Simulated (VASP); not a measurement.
# Si4IrPt2 (P4mm) in VASP: single point with PBE

Aim: the single point of Si4IrPt2 with PBE.

All numbers are computed with VASP 6.6.1; they aren't measurements. Logs are shortened: lines on timing, memory, paths and dates and some standing lists are left out, and cuts for length are marked.

## Step 1: The cell of the first run

The structure is tetragonal, space group P4mm (No. 99). The conventional cell has a = 4.717 Å, b = 4.717 Å, c = 4.964 Å, α = 90.00°, β = 90.00°, γ = 90.00°. Within 3.1 Å of Si (site symmetry 4mm) lie 2 Ir at 2.37 to 2.59 Å and 4 Pt at 2.51 Å and 4 Si at 2.83 Å. Si (site symmetry 2mm) has 2 Pt at 2.43 to 2.54 Å and 2 Ir at 2.49 Å and 4 Si at 2.82 to 2.83 Å within 3.2 Å. Si (site symmetry 4mm) has 4 Pt at 2.56 Å and 4 Si at 2.82 Å and 4 Ir at 3.42 Å within 3.5 Å. Within 3.1 Å of Ir (site symmetry 4mm) lie 6 Si at 2.37 to 2.59 Å and 4 Pt at 2.93 Å. Within 3.2 Å of Pt (site symmetry 2mm) lie 6 Si at 2.43 to 2.56 Å and 2 Ir at 2.93 Å.

The cell was generated, and may not be a known phase.

## Step 2: Single point, PBE

Contents of INCAR:

```
PREC = Accurate ; ENCUT = 500
EDIFF = 1E-6 ; ISMEAR = 0
SIGMA = 0.1 ; LREAL = F
LASPH = T ; NELM = 120
ALGO = Normal ; ISIF = 2
LWAVE = F ; LCHARG = F
GGA = PE ; NBANDS = 32
GGA_COMPAT = F
```

Contents of KPOINTS:

```
Automatic mesh
0
Gamma
  4 4 4
```

Contents of POSCAR:

```
Si4IrPt2
1.0
    4.7169404451      0.0000000000      0.0000000000
    0.0000000000      4.7169404451      0.0000000000
    0.0000000000      0.0000000000      4.9638780500
Si Ir Pt
4 1 2
Direct
    0.0000000000      0.0000000000      0.3375058573
    0.5000000000      0.0000000000      0.0211839886
    0.0000000000      0.5000000000      0.0211839886
    0.5000000000      0.5000000000      0.7092937942
    0.0000000000      0.0000000000      0.8591048133
    0.5000000000      0.0000000000      0.5099071340
    0.0000000000      0.5000000000      0.5099071340
```

Potentials or basis: VASP PAW PBE potentials, release 64 (Si, Ir, Pt).

Started as:

```bash
cat potpaw_PBE.64/Si/POTCAR potpaw_PBE.64/Ir/POTCAR potpaw_PBE.64/Pt/POTCAR > POTCAR
mpirun -np 1 vasp_std > vasp.out
```

OUTCAR:

```text
PREC = Accurate
   ENCUT = 500
   EDIFF = 1E-6
   ISMEAR = 0
   LREAL = F
   LASPH = T
   NELM = 120
   ISIF = 2
   GGA = PE

 ion  position               nearest neighbor table
   1  0.000  0.000  0.338-   5 2.37   6 2.51   7 2.51   7 2.51   6 2.51   5 2.59   3 2.83   3 2.83
                             2 2.83   2 2.83
   2  0.500  0.000  0.021-   6 2.43   5 2.49   5 2.49   6 2.54   4 2.82   4 2.82   1 2.83   1 2.83

   3  0.000  0.500  0.021-   7 2.43   5 2.49   5 2.49   7 2.54   4 2.82   4 2.82   1 2.83   1 2.83

   4  0.500  0.500  0.709-   6 2.56   7 2.56   6 2.56   7 2.56   2 2.82   2 2.82   3 2.82   3 2.82

   5  0.000  0.000  0.859-   1 2.37   2 2.49   3 2.49   3 2.49   2 2.49   1 2.59   7 2.93   7 2.93
                             6 2.93   6 2.93
   6  0.500  0.000  0.510-   2 2.43   1 2.51   1 2.51   2 2.54   4 2.56   4 2.56   5 2.93   5 2.93
                             7 3.34   7 3.34   7 3.34   7 3.34
   7  0.000  0.500  0.510-   3 2.43   1 2.51   1 2.51   3 2.54   4 2.56   4 2.56   5 2.93   5 2.93
                             6 3.34   6 3.34   6 3.34   6 3.34

  LATTYP: Found a simple tetragonal cell.
 ALAT       =     4.7169404451
 C/A-ratio  =     1.0523512238

  Lattice vectors:

 A1 = (   4.7169404451,   0.0000000000,   0.0000000000)
 A2 = (   0.0000000000,   4.7169404451,   0.0000000000)
 A3 = (   0.0000000000,   0.0000000000,   4.9638780500)

Analysis of symmetry for initial positions (statically):
=====================================================================
 Subroutine PRICEL returns:
 Original cell was already a primitive cell.

 Routine SETGRP: Setting up the symmetry group for a
 simple tetragonal supercell.

 Subroutine GETGRP returns: Found  8 space group operations
 (whereof  8 operations were pure point group operations)
 out of a pool of 16 trial point group operations.

The static configuration has the point symmetry C_4v.

Analysis of symmetry for dynamics (positions and initial velocities):
=====================================================================
 Subroutine PRICEL returns:
 Original cell was already a primitive cell.

 Routine SETGRP: Setting up the symmetry group for a
 simple tetragonal supercell.

 Subroutine GETGRP returns: Found  8 space group operations
 (whereof  8 operations were pure point group operations)
 out of a pool of 16 trial point group operations.

The dynamic configuration has the point symmetry C_4v.

 Subroutine INISYM returns: Found  8 space group operations
 (whereof  8 operations are pure point group operations),
 and found     1 'primitive' translations

----------------------------------------------------------------------------------------

                                     Primitive cell

  volume of cell :     110.4439

  direct lattice vectors                    reciprocal lattice vectors
     4.716940445  0.000000000  0.000000000     0.212001829  0.000000000  0.000000000
     0.000000000  4.716940445  0.000000000     0.000000000  0.212001829  0.000000000
     0.000000000  0.000000000  4.963878050     0.000000000  0.000000000  0.201455392

  length of vectors
     4.716940445  4.716940445  4.963878050     0.212001829  0.212001829  0.201455392

  position of ions in fractional coordinates (direct lattice)
     0.000000000  0.000000000  0.337505857
     0.500000000  0.000000000  0.021183989
     0.000000000  0.500000000  0.021183989
     0.500000000  0.500000000  0.709293794
     0.000000000  0.000000000  0.859104813
     0.500000000  0.000000000  0.509907134
     0.000000000  0.500000000  0.509907134

  ion indices of the primitive-cell ions
   primitive index   ion index
                 1           1
                 2           2
                 3           3
                 4           4
                 5           5
                 6           6
                 7           7

----------------------------------------------------------------------------------------

 KPOINTS: Automatic mesh

Automatic generation of k-mesh.
 Grid dimensions read from file:
 generate k-points for:    4    4    4

 Generating k-lattice:

  Cartesian coordinates                     Fractional coordinates (reciprocal lattice)
     0.053000457  0.000000000  0.000000000     0.250000000  0.000000000  0.000000000
     0.000000000  0.053000457  0.000000000     0.000000000  0.250000000  0.000000000
     0.000000000  0.000000000  0.050363848     0.000000000  0.000000000  0.250000000

  Length of vectors
     0.053000457  0.053000457  0.050363848

  Shift w.r.t. Gamma in fractional coordinates (k-lattice)
     0.000000000  0.000000000  0.000000000

 Subroutine IBZKPT returns following result:
 ===========================================

 Found     18 irreducible k-points:

 Following reciprocal coordinates:
            Coordinates               Weight
  0.000000  0.000000  0.000000      1.000000
  0.250000  0.000000  0.000000      4.000000
  0.500000  0.000000  0.000000      2.000000
  0.250000  0.250000  0.000000      4.000000
  0.500000  0.250000  0.000000      4.000000
  0.500000  0.500000  0.000000      1.000000
[... 10 lines left out ...]
  0.500000  0.250000  0.500000      4.000000
  0.500000  0.500000  0.500000      1.000000
   k-points           NKPTS =     18   k-points in BZ     NKDIM =     18   number of bands    NBANDS=     32
   number of dos      NEDOS =    301   number of ions     NIONS =      7
   total plane-waves  NPLWV =  46656
   dimension x,y,z NGX =    36 NGY =   36 NGZ =   36
   dimension x,y,z NGXF=    72 NGYF=   72 NGZF=   72
   ions per type =               4   1   2
   NGX,Y,Z   is equivalent  to a cutoff of  12.69, 12.69, 12.06 a.u.
   NGXF,Y,Z  is equivalent  to a cutoff of  25.38, 25.38, 24.11 a.u.
 SYSTEM =  unknown system
   PREC   = accura    normal or accurate (medium, high low for compatibility)
   ISTART =      0    job   : 0-new  1-cont  2-samecut
   ICHARG =      2    charge: 1-file 2-atom 10-const
   ISPIN  =      1    spin polarized calculation?
   LNONCOLLINEAR =      F non collinear calculations
   LSORBIT =      F    spin-orbit coupling
   LASPH  =      T    aspherical Exc in radial PAW
   ENCUT  =  500.0 eV  36.75 Ry    6.06 a.u.   8.60  8.60  9.05*2*pi/ulx,y,z
   NELM   =    120;   NELMIN=  2; NELMDL= -5     # of ELM steps
   EDIFF  = 0.1E-05   stopping-criterion for ELM
   LREAL  =      F    real-space projection
   EDIFFG = 0.1E-04   stopping-criterion for IOM
   NSW    =      0    number of steps for IOM
   IBRION =     -1    ionic relax: 0-MD 1-quasi-New 2-CG
   NFREE  =      0    steps in history (QN), initial steepest desc. (CG)
   ISIF   =      2    stress and relaxation
   ISYM   =      2    0-nonsym 1-usesym 2-fastsym
   POTIM  = 0.5000    time-step for ionic-motion
   TEBEG  =    0.0;   TEEND  =   0.0 temperature during run
   PSTRESS=    0.0 pullay stress
   NELECT =      45.0000    total number of electrons
   NUPDOWN=      -1.0000    fix difference up-down
   EMIN   =  10.00;   EMAX   =-10.00  energy-range for DOS
   EFERMI =   0.00;   METHOD = LEGACY
   ISMEAR =     0;   SIGMA  =   0.10  broadening in eV -4-tet -1-fermi 0-gaus
   EFERMI_NEDOS =   21; number of points for ismear=-14 and -15
   IALGO  =     38    algorithm
   IMIX   =      4    mixing-type and parameters
     AMIX     =   0.40;   BMIX     =  1.00
     AMIX_MAG =   1.60;   BMIX_MAG =  1.00
  volume/ion in A,a.u.               =      15.78       106.47
  Fermi-wavevector in a.u.,A,eV,Ry     =   1.213664  2.293492 20.041105  1.472980
  Thomas-Fermi vector in A             =   2.349109
   LORBIT       =      0    0 simple, 1 ext, 2 COOP (PROOUT), +10 PAW based schemes
   GGA     = PE    functional components
   LHFCALC =     F    Hartree Fock is set to
   AEXX    =    0.0000 exact exchange contribution
   IVDW    =     0    specifies the selected vdW correction
   LEPSILON=     F    determine dielectric tensor
   LRPA    =     F    only Hartree local field effects (RPA)
 non-spin polarized calculation
 Gauss-broadening in eV      SIGMA  =   0.10
  energy-cutoff  :      500.00
  volume of cell :      110.44
 maximum number of plane-waves:      2827
 NGX is ok and might be reduce to    36

 number of electron      45.0000001 magnetization

 Free energy of the ion-electron system (eV)
  ---------------------------------------------------
  ext. energy  EPLUGINS =         0.00000000
  ---------------------------------------------------
  free energy    TOTEN  =       -44.88345313 eV

  energy without entropy =      -44.86730824  energy(sigma->0) =      -44.87538068

 E-fermi :   9.6072     XC(G=0): -11.6920

 val. band max:        9.6041410510   @ k =   0.5000   0.0000   0.2500
 cond. band min:       9.6342450789   @ k =   0.0000   0.0000   0.2500
 fundamental gap:      0.0301040279
 Fermi energy:         9.6071741385

 k-point     1 :       0.0000    0.0000    0.0000
  band No.  band energies     occupation
      1      -3.3126      2.00000
      2      -0.1166      2.00000
      3       0.6382      2.00000
      4       1.3641      2.00000
      5       3.6379      2.00000
      6       3.6379      2.00000
[... 24 lines left out ...]
     31      14.1119      0.00000
     32      14.1119      0.00000

 k-point     2 :       0.2500    0.0000    0.0000
  band No.  band energies     occupation
      1      -2.8966      2.00000
      2      -0.3089      2.00000
      3       0.4940      2.00000
      4       1.5367      2.00000
      5       3.6265      2.00000
      6       3.6991      2.00000
[... 24 lines left out ...]
     31      14.0141      0.00000
     32      14.8376      0.00000
[... 523 lines left out ...]
     31      15.5088      0.00000
     32      15.9577      0.00000

 k-point    18 :       0.5000    0.5000    0.5000
  band No.  band energies     occupation
      1       0.1059      2.00000
      2       0.3563      2.00000
      3       0.8348      2.00000
      4       0.8348      2.00000
      5       1.7487      2.00000
      6       1.7487      2.00000
[... 24 lines left out ...]
     31      15.0732      0.00000
     32      16.6257      0.00000

------------------------ aborting loop because EDIFF is reached ----------------------------------------

  FORCE on cell =-STRESS in cart. coord.  units (eV):
  Direction    XX          YY          ZZ          XY          YZ          ZX
  --------------------------------------------------------------------------------------
  -------------------------------------------------------------------------------------
  Total       -0.1959740     -0.1959740      0.5201903      0.0000000      0.0000000      0.0000000
  in kB       -2.8429364     -2.8429364      7.5462461      0.0000000      0.0000000      0.0000000
  external PRESSURE =       0.6201244 kB  Pullay stress =       0.0000000 kB

 VOLUME and BASIS-vectors are now :
 -----------------------------------------------------------------------------
  energy-cutoff  :      500.00
  volume of cell :      110.44
      direct lattice vectors                 reciprocal lattice vectors
     4.716940445  0.000000000  0.000000000     0.212001829  0.000000000  0.000000000
     0.000000000  4.716940445  0.000000000     0.000000000  0.212001829  0.000000000
     0.000000000  0.000000000  4.963878050     0.000000000  0.000000000  0.201455392

 POSITION                                       TOTAL-FORCE (eV/Angst)
 -----------------------------------------------------------------------------------
      0.00000      0.00000      1.67534         0.000000     -0.000000     -0.001676
      2.35847      0.00000      0.10515        -0.000000     -0.000000      0.093628
      0.00000      2.35847      0.10515        -0.000000     -0.000000      0.093628
      2.35847      2.35847      3.52085        -0.000000      0.000000     -0.042587
      0.00000      0.00000      4.26449        -0.000000     -0.000000     -0.004675
      2.35847      0.00000      2.53112        -0.000000     -0.000000     -0.069159
      0.00000      2.35847      2.53112        -0.000000     -0.000000     -0.069159
 -----------------------------------------------------------------------------------
    total drift:                                0.000000     -0.000000     -0.001128

  FREE ENERGIE OF THE ION-ELECTRON SYSTEM (eV)
  ---------------------------------------------------
  free  energy   TOTEN  =       -44.8834531294 eV

  energy  without entropy=      -44.8673082404  energy(sigma->0) =      -44.87538068
```

It took 50 s on 1 thread of Intel Xeon 8481C, shared host; peak memory 0.24 GiB.

Results:

* Free energy: -44.8835 eV
* Pressure: 0.1 GPa
* Largest force: 0.094 eV/Å
* Band gap on the k mesh: zero (an odd number of electrons rules out a gap without spin polarisation)

Forces in eV/Å, atoms in the order of the input:
```
Si   0.000  0.000 -0.002
Si   0.000  0.000  0.094
Si   0.000  0.000  0.094
Si   0.000  0.000 -0.043
Ir   0.000  0.000 -0.005
Pt   0.000  0.000 -0.069
Pt   0.000  0.000 -0.069
```

Levels at points of the mesh, in eV from the Fermi level:
| k point | band 20 | band 21 | band 22 | band 23 | band 24 | band 25 | band 26 | band 27 |
| --- | --- | --- | --- | --- | --- | --- | --- | --- |
| (0.00, 0.00, 0.00) | -2.24 | -1.46 | -1.43 | -0.08 | -0.08 | 0.87 | 1.03 | 2.51 |
| (0.50, 0.00, 0.00) | -1.68 | -1.47 | -1.23 | -0.30 | -0.01 | 0.74 | 2.20 | 2.93 |
| (0.50, 0.50, 0.00) | -2.43 | -1.80 | -1.80 | -1.22 | 1.37 | 1.37 | 2.41 | 2.55 |
| (0.00, 0.00, 0.50) | -1.94 | -1.45 | 0.44 | 0.46 | 0.79 | 0.79 | 2.05 | 2.05 |
| (0.50, 0.00, 0.50) | -1.67 | -0.80 | 0.30 | 0.74 | 0.86 | 1.12 | 1.33 | 2.25 |
| (0.50, 0.50, 0.50) | -2.44 | -1.64 | -1.56 | -1.56 | 3.65 | 3.90 | 3.90 | 3.91 |

Caveat: spin-orbit coupling is left out, which moves the levels of the heavy elements; an odd number of electrons without spin polarisation forces a metal; a magnetic or distorted state may lie lower.

The gap in the log of VASP goes by the Fermi energy; the results here count the filled bands.